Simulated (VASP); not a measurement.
# Al2O3 (P-6m2) in VASP: notebook

Runs on Al2O3. Level: LDA. Tasks: single point.

All numbers are computed with VASP 6.6.1; they aren't measurements. Logs are shortened: lines on timing, memory, paths and dates and some standing lists are left out, and cuts for length are marked.

## Step 1: The cell of the first run

Symmetry: P-6m2, No. 187, hexagonal system. The conventional cell has a = 2.884 Å, b = 2.884 Å, c = 9.337 Å, α = 90.00°, β = 90.00°, γ = 120.00°. Within 2.4 Å of Al (site symmetry 3m) lie 6 O at 1.80 to 2.18 Å. Within 2.4 Å of O (site symmetry 3m) lie 3 Al at 1.80 Å. Within 2.9 Å of O (site symmetry -6m2) lie 6 Al at 2.18 Å and 12 O at 2.66 to 2.88 Å.

## Step 2: Single point, LDA

Input file INCAR:

```
PREC = Accurate
ENCUT = 600
EDIFF = 1E-6
ISMEAR = 0
SIGMA = 0.01
LREAL = False
LASPH = True
NELM = 120
ALGO = Normal
ISIF = 2
LWAVE = False
LCHARG = False
GGA = CA
NBANDS = 20
GGA_COMPAT = False
```

Input file KPOINTS:

```
regular mesh
0
Gamma
  12 12 2
```

Input file POSCAR:

```
Al2O3
1.0
    2.8843200000      0.0000000000      0.0000000000
   -1.4421600000      2.4979000000      0.0000000000
    0.0000000000      0.0000000000      9.3367500000
Al O
2 3
Direct
    0.0000000000      0.0000000000      0.1499900000
    0.0000000000      0.0000000000      0.8500100000
    0.3333333333      0.6666666667      0.2223200000
    0.6666666667      0.3333333333      0.0000000000
    0.3333333333      0.6666666667      0.7776800000
```

Potentials or basis: VASP PAW LDA potentials, release 64 (Al, O).

On the command line:

```sh
$ cat potpaw_LDA.64/Al/POTCAR potpaw_LDA.64/O/POTCAR > POTCAR
$ mpirun -np 1 vasp_std > vasp.out
```

OUTCAR:

```text
PREC = Accurate
   ENCUT = 600
   EDIFF = 1E-6
   ISMEAR = 0
   LREAL = False
   LASPH = True
   NELM = 120
   ISIF = 2
   GGA = CA

 ion  position               nearest neighbor table
   1  0.000  0.000  0.150-   3 1.80   3 1.80   3 1.80   4 2.18   4 2.18   4 2.18   2 2.80
   2  0.000  0.000  0.850-   5 1.80   5 1.80   5 1.80   4 2.18   4 2.18   4 2.18   1 2.80
   3  0.333  0.667  0.222-   1 1.80   1 1.80   1 1.80
   4  0.667  0.333  0.000-   1 2.18   2 2.18   1 2.18   2 2.18   1 2.18   2 2.18
   5  0.333  0.667  0.778-   2 1.80   2 1.80   2 1.80

  LATTYP: Found a hexagonal cell.
 ALAT       =     2.8843200000
 C/A-ratio  =     3.2370714761

  Lattice vectors:

 A1 = (   2.8843200000,   0.0000000000,   0.0000000000)
 A2 = (  -1.4421600000,   2.4979000000,   0.0000000000)
 A3 = (   0.0000000000,   0.0000000000,   9.3367500000)

Analysis of symmetry for initial positions (statically):
=====================================================================
 Subroutine PRICEL returns:
 Original cell was already a primitive cell.

 Routine SETGRP: Setting up the symmetry group for a
 hexagonal supercell.

 Subroutine GETGRP returns: Found 12 space group operations
 (whereof 12 operations were pure point group operations)
 out of a pool of 24 trial point group operations.

The static configuration has the point symmetry D_3h.

Analysis of symmetry for dynamics (positions and initial velocities):
=====================================================================
 Subroutine PRICEL returns:
 Original cell was already a primitive cell.

 Routine SETGRP: Setting up the symmetry group for a
 hexagonal supercell.

 Subroutine GETGRP returns: Found 12 space group operations
 (whereof 12 operations were pure point group operations)
 out of a pool of 24 trial point group operations.

The dynamic configuration has the point symmetry D_3h.

 Subroutine INISYM returns: Found 12 space group operations
 (whereof 12 operations are pure point group operations),
 and found     1 'primitive' translations

----------------------------------------------------------------------------------------

                                     Primitive cell

  volume of cell :      67.2689

  direct lattice vectors                    reciprocal lattice vectors
     2.884320000  0.000000000  0.000000000     0.346702169  0.200168141  0.000000000
    -1.442160000  2.497900000  0.000000000     0.000000000  0.400336282  0.000000000
     0.000000000  0.000000000  9.336750000     0.000000000  0.000000000  0.107103650

  length of vectors
     2.884320000  2.884324856  9.336750000     0.400336956  0.400336282  0.107103650

  position of ions in fractional coordinates (direct lattice)
     0.000000000  0.000000000  0.149990000
     0.000000000  0.000000000  0.850010000
     0.333333333  0.666666667  0.222320000
     0.666666667  0.333333333  0.000000000
     0.333333333  0.666666667  0.777680000

  ion indices of the primitive-cell ions
   primitive index   ion index
                 1           1
                 2           2
                 3           3
                 4           4
                 5           5

----------------------------------------------------------------------------------------

 KPOINTS: regular mesh

Automatic generation of k-mesh.
 Grid dimensions read from file:
 generate k-points for:   12   12    2

 Generating k-lattice:

  Cartesian coordinates                     Fractional coordinates (reciprocal lattice)
     0.028891847  0.016680678  0.000000000     0.083333333  0.000000000  0.000000000
     0.000000000  0.033361357  0.000000000     0.000000000  0.083333333  0.000000000
     0.000000000  0.000000000  0.053551825     0.000000000  0.000000000  0.500000000

  Length of vectors
     0.033361413  0.033361357  0.053551825

  Shift w.r.t. Gamma in fractional coordinates (k-lattice)
     0.000000000  0.000000000  0.000000000

 Subroutine IBZKPT returns following result:
 ===========================================

 Found     38 irreducible k-points:

 Following reciprocal coordinates:
            Coordinates               Weight
  0.000000  0.000000  0.000000      1.000000
  0.083333  0.000000  0.000000      6.000000
  0.166667  0.000000  0.000000      6.000000
  0.250000  0.000000  0.000000      6.000000
  0.333333 -0.000000  0.000000      6.000000
  0.416667  0.000000  0.000000      6.000000
[... 16 lines left out ...]
  0.250000  0.000000  0.500000      6.000000
  0.333333 -0.000000  0.500000      6.000000
 [... further k-points ...]
   k-points           NKPTS =     38   k-points in BZ     NKDIM =     38   number of bands    NBANDS=     20
   number of dos      NEDOS =    301   number of ions     NIONS =      5
   total plane-waves  NPLWV =  46080
   dimension x,y,z NGX =    24 NGY =   24 NGZ =   80
   dimension x,y,z NGXF=    48 NGYF=   48 NGZF=  160
   ions per type =               2   3
   NGX,Y,Z   is equivalent  to a cutoff of  13.83, 13.83, 14.24 a.u.
   NGXF,Y,Z  is equivalent  to a cutoff of  27.67, 27.67, 28.49 a.u.
 SYSTEM =  unknown system
   PREC   = accura    normal or accurate (medium, high low for compatibility)
   ISTART =      0    job   : 0-new  1-cont  2-samecut
   ICHARG =      2    charge: 1-file 2-atom 10-const
   ISPIN  =      1    spin polarized calculation?
   LNONCOLLINEAR =      F non collinear calculations
   LSORBIT =      F    spin-orbit coupling
   LASPH  =      T    aspherical Exc in radial PAW
   ENCUT  =  600.0 eV  44.10 Ry    6.64 a.u.   5.76  5.76 18.65*2*pi/ulx,y,z
   NELM   =    120;   NELMIN=  2; NELMDL= -5     # of ELM steps
   EDIFF  = 0.1E-05   stopping-criterion for ELM
   LREAL  =      F    real-space projection
   EDIFFG = 0.1E-04   stopping-criterion for IOM
   NSW    =      0    number of steps for IOM
   IBRION =     -1    ionic relax: 0-MD 1-quasi-New 2-CG
   NFREE  =      0    steps in history (QN), initial steepest desc. (CG)
   ISIF   =      2    stress and relaxation
   ISYM   =      2    0-nonsym 1-usesym 2-fastsym
   POTIM  = 0.5000    time-step for ionic-motion
   TEBEG  =    0.0;   TEEND  =   0.0 temperature during run
   PSTRESS=    0.0 pullay stress
   NELECT =      24.0000    total number of electrons
   NUPDOWN=      -1.0000    fix difference up-down
   EMIN   =  10.00;   EMAX   =-10.00  energy-range for DOS
   EFERMI =   0.00;   METHOD = LEGACY
   ISMEAR =     0;   SIGMA  =   0.01  broadening in eV -4-tet -1-fermi 0-gaus
   EFERMI_NEDOS =   21; number of points for ismear=-14 and -15
   IALGO  =     38    algorithm
   IMIX   =      4    mixing-type and parameters
     AMIX     =   0.40;   BMIX     =  1.00
     AMIX_MAG =   1.60;   BMIX_MAG =  1.00
  volume/ion in A,a.u.               =      13.45        90.79
  Fermi-wavevector in a.u.,A,eV,Ry     =   1.161111  2.194182 18.343094  1.348179
  Thomas-Fermi vector in A             =   2.297687
   LORBIT       =      0    0 simple, 1 ext, 2 COOP (PROOUT), +10 PAW based schemes
   GGA     = CA    functional components
   LHFCALC =     F    Hartree Fock is set to
   AEXX    =    0.0000 exact exchange contribution
   IVDW    =     0    specifies the selected vdW correction
   LEPSILON=     F    determine dielectric tensor
   LRPA    =     F    only Hartree local field effects (RPA)
 non-spin polarized calculation
 Gauss-broadening in eV      SIGMA  =   0.01
  energy-cutoff  :      600.00
  volume of cell :       67.27
 maximum number of plane-waves:      2262
 NGX is ok and might be reduce to    24

 number of electron      23.9999991 magnetization

 Free energy of the ion-electron system (eV)
  ---------------------------------------------------
  ext. energy  EPLUGINS =         0.00000000
  ---------------------------------------------------
  free energy    TOTEN  =       -40.10289358 eV

  energy without entropy =      -40.10289358  energy(sigma->0) =      -40.10289358

 E-fermi :   0.6059     XC(G=0):  -8.8999

 val. band max:        0.5574330749   @ k =   0.1667   0.0000   0.0000
 cond. band min:       5.3026107940   @ k =   0.0000   0.0000   0.0000
 fundamental gap:      4.7451777191
 Fermi energy:         0.6058967335

 k-point     1 :       0.0000    0.0000    0.0000
  band No.  band energies     occupation
      1     -17.9033      2.00000
      2     -16.8476      2.00000
      3     -15.6135      2.00000
      4      -4.4268      2.00000
      5      -1.5496      2.00000
      6      -0.9226      2.00000
[... 12 lines left out ...]
     19      15.1680      0.00000
     20      15.1799      0.00000

 k-point     2 :       0.0833    0.0000    0.0000
  band No.  band energies     occupation
      1     -17.8161      2.00000
      2     -16.7816      2.00000
      3     -15.5807      2.00000
      4      -4.3761      2.00000
      5      -1.7623      2.00000
      6      -1.1058      2.00000
[... 12 lines left out ...]
     19      14.4375      0.00000
     20      15.3368      0.00000

 k-point     3 :       0.1667    0.0000    0.0000
  band No.  band energies     occupation
      1     -17.5639      2.00000
      2     -16.5951      2.00000
      3     -15.4947      2.00000
      4      -4.2754      2.00000
      5      -2.4905      2.00000
      6      -1.7740      2.00000
[... 12 lines left out ...]
     19      13.5916      0.00000
     20      14.5154      0.00000

 k-point     4 :       0.2500    0.0000    0.0000
  band No.  band energies     occupation
      1     -17.1774      2.00000
      2     -16.3244      2.00000
      3     -15.3929      2.00000
      4      -4.3260      2.00000
      5      -3.5210      2.00000
      6      -2.4790      2.00000
[... 429 lines left out ...]
 k-point    23 :       0.2500    0.0000    0.5000
  band No.  band energies     occupation
      1     -17.1773      2.00000
      2     -16.3247      2.00000
      3     -15.3926      2.00000
      4      -4.3267      2.00000
      5      -3.5189      2.00000
      6      -2.4766      2.00000
[... 12 lines left out ...]
     19      13.0468      0.00000
     20      14.3035      0.00000

 k-point    24 :       0.3333   -0.0000    0.5000
  band No.  band energies     occupation
      1     -16.7138      2.00000
      2     -16.0318      2.00000
      3     -15.3326      2.00000
      4      -4.7021      2.00000
      5      -4.4998      2.00000
      6      -3.1936      2.00000
[... 12 lines left out ...]
     19      13.2466      0.00000
     20      14.5509      0.00000

 [... further k-points ...]

------------------------ aborting loop because EDIFF is reached ----------------------------------------

  FORCE on cell =-STRESS in cart. coord.  units (eV):
  Direction    XX          YY          ZZ          XY          YZ          ZX
  --------------------------------------------------------------------------------------
  -------------------------------------------------------------------------------------
  Total       -3.0681600     -3.0681738     -2.1802552      0.0000000      0.0000000     -0.0000000
  in kB      -73.0759327    -73.0762607    -51.9282514      0.0000000      0.0000000     -0.0000000
  external PRESSURE =     -66.0268149 kB  Pullay stress =       0.0000000 kB

 VOLUME and BASIS-vectors are now :
 -----------------------------------------------------------------------------
  energy-cutoff  :      600.00
  volume of cell :       67.27
      direct lattice vectors                 reciprocal lattice vectors
     2.884320000  0.000000000  0.000000000     0.346702169  0.200168141  0.000000000
    -1.442160000  2.497900000  0.000000000     0.000000000  0.400336282  0.000000000
     0.000000000  0.000000000  9.336750000     0.000000000  0.000000000  0.107103650

 POSITION                                       TOTAL-FORCE (eV/Angst)
 -----------------------------------------------------------------------------------
      0.00000      0.00000      1.40042         0.000000      0.000000      0.020240
      0.00000      0.00000      7.93633         0.000000      0.000000     -0.020240
     -0.00000      1.66527      2.07575        -0.000000      0.000000     -0.502070
      1.44216      0.83263      0.00000         0.000000      0.000000      0.000000
     -0.00000      1.66527      7.26100        -0.000000      0.000000      0.502070
 -----------------------------------------------------------------------------------
    total drift:                                0.000000     -0.000270      0.000000

  FREE ENERGIE OF THE ION-ELECTRON SYSTEM (eV)
  ---------------------------------------------------
  free  energy   TOTEN  =       -40.1028935805 eV

  energy  without entropy=      -40.1028935805  energy(sigma->0) =      -40.10289358
```

Run time: 57 s. Hardware: 1 thread of Intel Xeon (Emerald Rapids), shared host; peak memory 0.19 GiB.

Results:

- Free energy: -40.1029 eV
- Pressure: -6.6 GPa
- Largest force: 0.502 eV/Å
- Band gap on the k mesh: 4.75 eV (least direct gap 4.99 eV)

Forces on the atoms (eV/Å):
```
Al   0.000  0.000  0.020
Al   0.000  0.000 -0.020
O    0.000  0.000 -0.502
O    0.000  0.000  0.000
O    0.000  0.000  0.502
```

Levels at points of the mesh, in eV from the valence-band top:
```tsv
k point	band 8	band 9	band 10	band 11	band 12	band 13	band 14	band 15	band 16	band 17
(0.00, 0.00, 0.00)	-1.25	-1.25	-0.53	-0.53	-0.25	4.75	7.39	7.69	9.17	12.78
(0.50, 0.00, 0.00)	-2.23	-1.98	-1.00	-0.81	-0.56	7.64	8.64	8.85	10.77	11.96
(0.00, 0.00, 0.50)	-1.25	-1.25	-0.53	-0.53	-0.30	4.87	6.99	7.84	9.49	12.59
(0.50, 0.00, 0.50)	-2.23	-1.98	-1.00	-0.82	-0.55	7.65	8.60	8.90	10.57	12.38
```

Caveat: the cell stands under tension.

## Step 3: Single point, LDA

This run uses another cell than the first one, of 15.07 Å³/atom.

Input file INCAR:

```
ALGO = Normal ; EDIFF = 1E-6
ENCUT = 600 ; GGA_COMPAT = F
ISIF = 2 ; ISMEAR = 0
LASPH = T ; LCHARG = F
LREAL = F ; LWAVE = F
NBANDS = 20 ; NELM = 120
PREC = Accurate ; SIGMA = 0.01
```

Input file KPOINTS:

```
k-points
0
Gamma
  12 12 2
```

Changes to POSCAR since step 2:

```diff
@@ -2,5 +2,5 @@
 1.0
-    2.8843200000      0.0000000000      0.0000000000
-   -1.4421600000      2.4979000000      0.0000000000
-    0.0000000000      0.0000000000      9.3367500000
+    2.9953629176      0.0000000000      0.0000000000
+   -1.4976814588      2.5940662034      0.0000000000
+    0.0000000000      0.0000000000      9.6962038611
 Al O
```

Potentials or basis: VASP PAW LDA potentials, release 64 (Al, O).

On the command line:

```sh
$ cat potpaw_LDA.64/Al/POTCAR potpaw_LDA.64/O/POTCAR > POTCAR
$ mpirun -np 1 vasp_std > vasp.out
```

It took 91 s on 1 thread of Intel Xeon 8481C, shared host; peak memory 0.2 GiB.

Results (log left out):

```
Free energy            : -39.4620 eV
Pressure               : -18.2 GPa
Largest force          : 1.562 eV/Å
Band gap on the k mesh : 3.80 eV (least direct gap 3.99 eV)
```

Forces on the atoms (eV/Å):
```
Al   0.000  0.000  0.305
Al   0.000  0.000 -0.305
O    0.000  0.000 -1.562
O    0.000  0.000  0.000
O    0.000  0.000  1.562
```

Stress tensor (GPa, compression positive):
```
-20.99   0.00   0.00
  0.00 -20.99   0.00
  0.00   0.00 -12.73
```

Levels at points of the mesh, in eV from the valence-band top:
```tsv
k point	band 9	band 10	band 11	band 12	band 13	band 14	band 15	band 16
(0.00, 0.00, 0.00)	-1.24	-0.43	-0.43	-0.19	3.80	6.52	6.81	8.72
(0.50, 0.00, 0.00)	-1.92	-0.85	-0.72	-0.52	6.88	7.55	8.12	10.00
(0.00, 0.00, 0.50)	-1.24	-0.43	-0.43	-0.23	3.88	6.19	7.05	8.83
(0.50, 0.00, 0.50)	-1.92	-0.85	-0.73	-0.51	6.89	7.53	8.16	9.87
```

Caveat: the stress differs along the axes, from -21 to -13 GPa; forces of over 1 eV/Å act on the atoms, so gaps and moduli don't describe the material at rest.

## Step 4: Single point, LDA

This run uses another cell than the first one, of 12.92 Å³/atom.

Input file INCAR:

```
PREC = Accurate ; ENCUT = 600
EDIFF = 1E-6 ; ISMEAR = 0
SIGMA = 0.01 ; LREAL = F
LASPH = T ; NELM = 120
ALGO = Normal ; ISIF = 2
LWAVE = F ; LCHARG = F
NBANDS = 20 ; GGA_COMPAT = F
```

Input file KPOINTS:

```
Automatic mesh
0
Gamma
  12 12 2
```

Changes to POSCAR since step 3:

```diff
@@ -2,5 +2,5 @@
 1.0
-    2.9953629176      0.0000000000      0.0000000000
-   -1.4976814588      2.5940662034      0.0000000000
-    0.0000000000      0.0000000000      9.6962038611
+    2.8453379241      0.0000000000      0.0000000000
+   -1.4226689620      2.4641404562      0.0000000000
+    0.0000000000      0.0000000000      9.2105622340
 Al O
```

On the command line:

```sh
$ cat potpaw_LDA.64/Al/POTCAR potpaw_LDA.64/O/POTCAR > POTCAR
$ mpirun -np 1 vasp_std > vasp.out
```

It took 43 s on 1 thread of Intel Xeon 8481C, shared host; peak memory 0.19 GiB.

It converged, with:

```yaml
Free_energy: -40.1606 eV
Pressure: -0.8 GPa
Largest_force: 0.122 eV/Å
Band_gap_on_the_k_mesh: 5.10 eV (least direct gap 5.38 eV)
```

Forces on the atoms (eV/Å):
```
Al   0.000  0.000 -0.122
Al   0.000  0.000  0.122
O    0.000  0.000 -0.016
O    0.000  0.000  0.000
O    0.000  0.000  0.016
```

Stress tensor (GPa, compression positive):
```
-0.46  0.00  0.00
 0.00 -0.46  0.00
 0.00  0.00 -1.39
```

Levels at points of the mesh, in eV from the valence-band top:
| k point | band 10 | band 11 | band 12 | band 13 | band 14 | band 15 |
| --- | --- | --- | --- | --- | --- | --- |
| (0.00, 0.00, 0.00) | -0.56 | -0.56 | -0.27 | 5.10 | 7.59 | 8.13 |
| (0.50, 0.00, 0.00) | -1.06 | -0.85 | -0.58 | 7.91 | 9.05 | 9.11 |
| (0.00, 0.00, 0.50) | -0.56 | -0.56 | -0.32 | 5.25 | 7.23 | 8.14 |
| (0.50, 0.00, 0.50) | -1.06 | -0.86 | -0.57 | 7.92 | 9.00 | 9.17 |

## Step 5: Overview

```csv
cell,gap on the mesh (eV),pressure (GPa),largest force (eV/Å)
"a = 2.884, b = 2.884, c = 9.337 Å, angles 90.0, 90.0, 120.0°, 5 atoms",4.75,-6.6,0.50
"a = 2.995, b = 2.995, c = 9.696 Å, angles 90.0, 90.0, 120.0°, 5 atoms",3.80,-18.2,1.56
"a = 2.845, b = 2.845, c = 9.211 Å, angles 90.0, 90.0, 120.0°, 5 atoms",5.10,-0.8,0.12
```

Alike in all rows: task single point; level LDA; potentials or basis VASP PAW LDA potentials, release 64 (Al, O); no spin polarisation; k mesh 12 × 12 × 2; cutoff (eV) 600; smearing gaussian 0.01 eV.

Caveats: the cell stands under tension (at least some runs); the stress differs along the axes, from -21 to -13 GPa (at least some runs); forces of over 1 eV/Å act on the atoms, so gaps and moduli don't describe the material at rest (at least some runs).

Total energies depend on the potentials used, so only differences within one code and one set of settings carry meaning.
